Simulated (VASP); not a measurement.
# Ru (Fd-3m) in VASP: single point with RPBE

Aim: the single point of Ru with RPBE.

Everything below comes from runs of VASP 6.6.1. Logs are shortened: lines on timing, memory, paths and dates and some standing lists are left out, and cuts for length are marked.

## 1. The cell of the first run

The structure is cubic, space group Fd-3m (No. 227). The conventional cell has a = 5.454 Å, b = 5.454 Å, c = 5.454 Å, α = 90.00°, β = 90.00°, γ = 90.00°. Ru (site symmetry -43m) has 4 Ru at 2.36 Å within 3.1 Å.

This isn't the form of Ru at room conditions, which is hcp.

## 2. Single point, RPBE

Input file INCAR:

```
SYSTEM = Ru
ALGO = Normal
EDIFF = 1E-6
ENCUT = 500
GGA = RP
GGA_COMPAT = .FALSE.
ISIF = 2
ISMEAR = -4
LASPH = .TRUE.
LCHARG = .TRUE.
LELF = .TRUE.
LREAL = .FALSE.
LVHAR = .TRUE.
LWAVE = .FALSE.
NBANDS = 21
NELM = 120
PREC = Accurate
SIGMA = 0.1
```

Input file KPOINTS:

```
k-points
0
G
  14 14 14
  0 0 0
```

Input file POSCAR:

```
Ru
1.0
    0.0000000000      2.7272270945      2.7272270945
    2.7272270945      0.0000000000      2.7272270945
    2.7272270945      2.7272270945      0.0000000000
Ru
2
Direct
   -0.1250000000     -0.1250000000     -0.1250000000
    0.1250000000      0.1250000000      0.1250000000
```

Potentials or basis: VASP PAW PBE potentials, release 64 (Ru_pv).

Run with:

```console
$ cat potpaw_PBE.64/Ru_pv/POTCAR > POTCAR
$ mpirun -np 1 vasp_std > vasp.out
```

OUTCAR:

```text
SYSTEM = Ru
   EDIFF = 1E-6
   ENCUT = 500
   GGA = RP
   ISIF = 2
   ISMEAR = -4
   LASPH = .TRUE.
   LREAL = .FALSE.
   NELM = 120
   PREC = Accurate

 ion  position               nearest neighbor table
   1  0.875  0.875  0.875-   2 2.36   2 2.36   2 2.36   2 2.36
   2  0.125  0.125  0.125-   1 2.36   1 2.36   1 2.36   1 2.36

  LATTYP: Found a face centered cubic cell.
 ALAT       =     5.4544541890

  Lattice vectors:

 A1 = (   0.0000000000,   2.7272270945,   2.7272270945)
 A2 = (   2.7272270945,   0.0000000000,   2.7272270945)
 A3 = (   2.7272270945,   2.7272270945,   0.0000000000)

Analysis of symmetry for initial positions (statically):
=====================================================================
 Subroutine PRICEL returns:
 Original cell was already a primitive cell.

 Routine SETGRP: Setting up the symmetry group for a
 face centered cubic supercell.

 Subroutine GETGRP returns: Found 48 space group operations
 (whereof 12 operations were pure point group operations)
 out of a pool of 48 trial point group operations.

The static configuration has the point symmetry D_3d.
 The point group associated with its full space group is O_h .

Analysis of symmetry for dynamics (positions and initial velocities):
=====================================================================
 Subroutine PRICEL returns:
 Original cell was already a primitive cell.

 Routine SETGRP: Setting up the symmetry group for a
 face centered cubic supercell.

 Subroutine GETGRP returns: Found 48 space group operations
 (whereof 12 operations were pure point group operations)
 out of a pool of 48 trial point group operations.

The dynamic configuration has the point symmetry D_3d.
 The point group associated with its full space group is O_h .

 Subroutine INISYM returns: Found 48 space group operations
 (whereof 12 operations are pure point group operations),
 and found     1 'primitive' translations

----------------------------------------------------------------------------------------

                                     Primitive cell

  volume of cell :      40.5690

  direct lattice vectors                    reciprocal lattice vectors
     0.000000000  2.727227094  2.727227094    -0.183336401  0.183336401  0.183336401
     2.727227094  0.000000000  2.727227094     0.183336401 -0.183336401  0.183336401
     2.727227094  2.727227094  0.000000000     0.183336401  0.183336401 -0.183336401

  length of vectors
     3.856881545  3.856881545  3.856881545     0.317547961  0.317547961  0.317547961

  position of ions in fractional coordinates (direct lattice)
     0.875000000  0.875000000  0.875000000
     0.125000000  0.125000000  0.125000000

  ion indices of the primitive-cell ions
   primitive index   ion index
                 1           1
                 2           2

----------------------------------------------------------------------------------------

 KPOINTS: k-points

Automatic generation of k-mesh.
 Grid dimensions read from file:
 generate k-points for:   14   14   14

 Generating k-lattice:

  Cartesian coordinates                     Fractional coordinates (reciprocal lattice)
    -0.013095457  0.013095457  0.013095457     0.071428571  0.000000000  0.000000000
     0.013095457 -0.013095457  0.013095457     0.000000000  0.071428571  0.000000000
     0.013095457  0.013095457 -0.013095457     0.000000000  0.000000000  0.071428571

  Length of vectors
     0.022681997  0.022681997  0.022681997

  Shift w.r.t. Gamma in fractional coordinates (k-lattice)
     0.000000000  0.000000000  0.000000000

 TETIRR: Found    389 inequivalent tetrahedra from    16464

 Subroutine IBZKPT returns following result:
 ===========================================

 Found    104 irreducible k-points:

 Following reciprocal coordinates:
            Coordinates               Weight
  0.000000  0.000000  0.000000      1.000000
  0.071429  0.000000  0.000000      8.000000
  0.142857  0.000000  0.000000      8.000000
  0.214286  0.000000  0.000000      8.000000
  0.285714  0.000000  0.000000      8.000000
  0.357143  0.000000  0.000000      8.000000
[... 16 lines left out ...]
  0.214286  0.142857  0.000000     24.000000
  0.285714  0.142857  0.000000     24.000000
 [... further k-points ...]
   k-points           NKPTS =    104   k-points in BZ     NKDIM =    104   number of bands    NBANDS=     21
   number of dos      NEDOS =    301   number of ions     NIONS =      2
   total plane-waves  NPLWV =  21952
   dimension x,y,z NGX =    28 NGY =   28 NGZ =   28
   dimension x,y,z NGXF=    56 NGYF=   56 NGZF=   56
   ions per type =               2
   NGX,Y,Z   is equivalent  to a cutoff of  12.07, 12.07, 12.07 a.u.
   NGXF,Y,Z  is equivalent  to a cutoff of  24.14, 24.14, 24.14 a.u.
 SYSTEM =  Ru
   PREC   = accura    normal or accurate (medium, high low for compatibility)
   ISTART =      0    job   : 0-new  1-cont  2-samecut
   ICHARG =      2    charge: 1-file 2-atom 10-const
   ISPIN  =      1    spin polarized calculation?
   LNONCOLLINEAR =      F non collinear calculations
   LSORBIT =      F    spin-orbit coupling
   LASPH  =      T    aspherical Exc in radial PAW
   ENCUT  =  500.0 eV  36.75 Ry    6.06 a.u.   7.03  7.03  7.03*2*pi/ulx,y,z
   NELM   =    120;   NELMIN=  2; NELMDL= -5     # of ELM steps
   EDIFF  = 0.1E-05   stopping-criterion for ELM
   LREAL  =      F    real-space projection
   EDIFFG = 0.1E-04   stopping-criterion for IOM
   NSW    =      0    number of steps for IOM
   IBRION =     -1    ionic relax: 0-MD 1-quasi-New 2-CG
   NFREE  =      0    steps in history (QN), initial steepest desc. (CG)
   ISIF   =      2    stress and relaxation
   ISYM   =      2    0-nonsym 1-usesym 2-fastsym
   POTIM  = 0.5000    time-step for ionic-motion
   TEBEG  =    0.0;   TEEND  =   0.0 temperature during run
   PSTRESS=    0.0 pullay stress
   NELECT =      28.0000    total number of electrons
   NUPDOWN=      -1.0000    fix difference up-down
   EMIN   =  10.00;   EMAX   =-10.00  energy-range for DOS
   EFERMI =   0.00;   METHOD = LEGACY
   ISMEAR =    -4;   SIGMA  =   0.10  broadening in eV -4-tet -1-fermi 0-gaus
   EFERMI_NEDOS =   21; number of points for ismear=-14 and -15
   IALGO  =     38    algorithm
   IMIX   =      4    mixing-type and parameters
     AMIX     =   0.40;   BMIX     =  1.00
     AMIX_MAG =   1.60;   BMIX_MAG =  1.00
  volume/ion in A,a.u.               =      20.28       136.89
  Fermi-wavevector in a.u.,A,eV,Ry     =   1.446759  2.733978 28.478514  2.093112
  Thomas-Fermi vector in A             =   2.564791
   LORBIT       =      0    0 simple, 1 ext, 2 COOP (PROOUT), +10 PAW based schemes
   GGA     = RP    functional components
   LHFCALC =     F    Hartree Fock is set to
   AEXX    =    0.0000 exact exchange contribution
   IVDW    =     0    specifies the selected vdW correction
   LEPSILON=     F    determine dielectric tensor
   LRPA    =     F    only Hartree local field effects (RPA)
 non-spin polarized calculation
 Fermi weights with tetrahedron method witout Bloechl corrections
  energy-cutoff  :      500.00
  volume of cell :       40.57
 maximum number of plane-waves:      1056
   NGX = 13   NGY = 13   NGZ = 13

 number of electron      27.9999993 magnetization

 Free energy of the ion-electron system (eV)
  ---------------------------------------------------
  ext. energy  EPLUGINS =         0.00000000
  ---------------------------------------------------
  free energy    TOTEN  =       -14.92871582 eV

  energy without entropy =      -14.92871582  energy(sigma->0) =      -14.92871582

 E-fermi :   7.0973     XC(G=0): -11.2246

 val. band max:        7.1953341571   @ k =   0.4286   0.1429   0.0000
 cond. band min:       7.0039636070   @ k =   0.3571   0.0000   0.0000
 fundamental gap:     -0.1913705502
 Fermi energy:         7.0973115378

 k-point     1 :       0.0000    0.0000    0.0000
  band No.  band energies     occupation
      1     -36.0119      2.00000
      2     -36.0119      2.00000
      3     -36.0119      2.00000
      4     -35.1376      2.00000
      5     -35.1376      2.00000
      6     -35.1376      2.00000
[... 13 lines left out ...]
     20      19.7409      0.00000
     21      20.1746      0.00000

 k-point     2 :       0.0714    0.0000    0.0000
  band No.  band energies     occupation
      1     -36.0172      2.00000
      2     -36.0172      2.00000
      3     -36.0110      2.00000
      4     -35.1390      2.00000
      5     -35.1321      2.00000
      6     -35.1321      2.00000
[... 13 lines left out ...]
     20      18.7909      0.00000
     21      19.9614      0.00000

 k-point     3 :       0.1429    0.0000    0.0000
  band No.  band energies     occupation
      1     -36.0315      2.00000
      2     -36.0315      2.00000
      3     -36.0084      2.00000
      4     -35.1428      2.00000
      5     -35.1170      2.00000
      6     -35.1170      2.00000
[... 13 lines left out ...]
     20      18.1436      0.00000
     21      19.0080      0.00000

 k-point     4 :       0.2143    0.0000    0.0000
  band No.  band energies     occupation
      1     -36.0514      2.00000
      2     -36.0514      2.00000
      3     -36.0049      2.00000
      4     -35.1480      2.00000
      5     -35.0959      2.00000
      6     -35.0959      2.00000
[... 13 lines left out ...]
     20      18.1434      0.00000
     21      18.3602      0.00000

 k-point     5 :       0.2857    0.0000    0.0000
  band No.  band energies     occupation
      1     -36.0726      2.00000
      2     -36.0726      2.00000
      3     -36.0013      2.00000
      4     -35.1534      2.00000
      5     -35.0736      2.00000
      6     -35.0736      2.00000
[... 13 lines left out ...]
     20      18.1929      0.00000
     21      18.3701      0.00000

 k-point     6 :       0.3571    0.0000    0.0000
  band No.  band energies     occupation
      1     -36.0908      2.00000
      2     -36.0908      2.00000
      3     -35.9983      2.00000
      4     -35.1581      2.00000
      5     -35.0542      2.00000
      6     -35.0542      2.00000
[... 13 lines left out ...]
     20      18.0321      0.00000
     21      18.0321      0.00000

 k-point     7 :       0.4286    0.0000    0.0000
  band No.  band energies     occupation
      1     -36.1031      2.00000
      2     -36.1031      2.00000
      3     -35.9964      2.00000
      4     -35.1612      2.00000
      5     -35.0412      2.00000
      6     -35.0412      2.00000
[... 13 lines left out ...]
     20      17.7048      0.00000
     21      17.7048      0.00000
[... 291 lines left out ...]
      1     -36.0583      2.00000
      2     -36.0349      2.00000
      3     -35.9951      2.00000
      4     -35.1568      2.00000
      5     -35.1133      2.00000
      6     -35.0895      2.00000
[... 13 lines left out ...]
     20      18.1435      0.00000
     21      18.1441      0.00000

 k-point    21 :      -0.0714    0.0714    0.0000
  band No.  band energies     occupation
      1     -36.0346      2.00000
      2     -36.0214      2.00000
      3     -36.0040      2.00000
      4     -35.1467      2.00000
      5     -35.1276      2.00000
      6     -35.1140      2.00000
[... 13 lines left out ...]
     20      18.1726      0.00000
     21      18.7369      0.00000

 k-point    22 :       0.1429    0.1429    0.0000
  band No.  band energies     occupation
      1     -36.0541      2.00000
      2     -36.0541      2.00000
      3     -35.9699      2.00000
      4     -35.1833      2.00000
      5     -35.0933      2.00000
      6     -35.0933      2.00000
[... 13 lines left out ...]
     20      18.1051      0.00000
     21      18.1458      0.00000

 k-point    23 :       0.2143    0.1429    0.0000
  band No.  band energies     occupation
      1     -36.0748      2.00000
      2     -36.0746      2.00000
      3     -35.9504      2.00000
      4     -35.2042      2.00000
      5     -35.0719      2.00000
      6     -35.0718      2.00000
[... 13 lines left out ...]
     20      17.9717      0.00000
     21      18.1432      0.00000

 k-point    24 :       0.2857    0.1429    0.0000
  band No.  band energies     occupation
      1     -36.0990      2.00000
      2     -36.0956      2.00000
      3     -35.9326      2.00000
      4     -35.2230      2.00000
      5     -35.0496      2.00000
      6     -35.0475      2.00000
[... 13 lines left out ...]
     20      17.5824      0.00000
     21      18.1427      0.00000

 [... further k-points ...]

------------------------ aborting loop because EDIFF is reached ----------------------------------------

  FORCE on cell =-STRESS in cart. coord.  units (eV):
  Direction    XX          YY          ZZ          XY          YZ          ZX
  --------------------------------------------------------------------------------------
  -------------------------------------------------------------------------------------
  Total        0.7875520      0.7875520      0.7875520      0.0000000     -0.0000000      0.0000000
  in kB       31.1025462     31.1025462     31.1025462      0.0000000     -0.0000000      0.0000000
  external PRESSURE =      31.1025462 kB  Pullay stress =       0.0000000 kB

 VOLUME and BASIS-vectors are now :
 -----------------------------------------------------------------------------
  energy-cutoff  :      500.00
  volume of cell :       40.57
      direct lattice vectors                 reciprocal lattice vectors
     0.000000000  2.727227094  2.727227094    -0.183336401  0.183336401  0.183336401
     2.727227094  0.000000000  2.727227094     0.183336401 -0.183336401  0.183336401
     2.727227094  2.727227094  0.000000000     0.183336401  0.183336401 -0.183336401

 POSITION                                       TOTAL-FORCE (eV/Angst)
 -----------------------------------------------------------------------------------
      4.77265      4.77265      4.77265         0.000000      0.000000      0.000000
      0.68181      0.68181      0.68181        -0.000000     -0.000000     -0.000000
 -----------------------------------------------------------------------------------
    total drift:                                0.000000     -0.000000     -0.000000

  FREE ENERGIE OF THE ION-ELECTRON SYSTEM (eV)
  ---------------------------------------------------
  free  energy   TOTEN  =       -14.9287158154 eV

  energy  without entropy=      -14.9287158154  energy(sigma->0) =      -14.92871582
```

It took 50 s on 1 thread of Intel Xeon 8481C, shared host; peak memory 0.2 GiB.

What came out:

| Property | Result |
| --- | --- |
| Free energy | -14.9287 eV |
| Pressure | 3.1 GPa |
| Band gap on the k mesh | zero (bands 14 and 15 overlap by 0.92 eV) |

Caveat: the cell stands under pressure; the PAW data sets were made with another functional, which shifts forces and pressure a little; tetrahedron occupations give inexact forces and stress in metals.
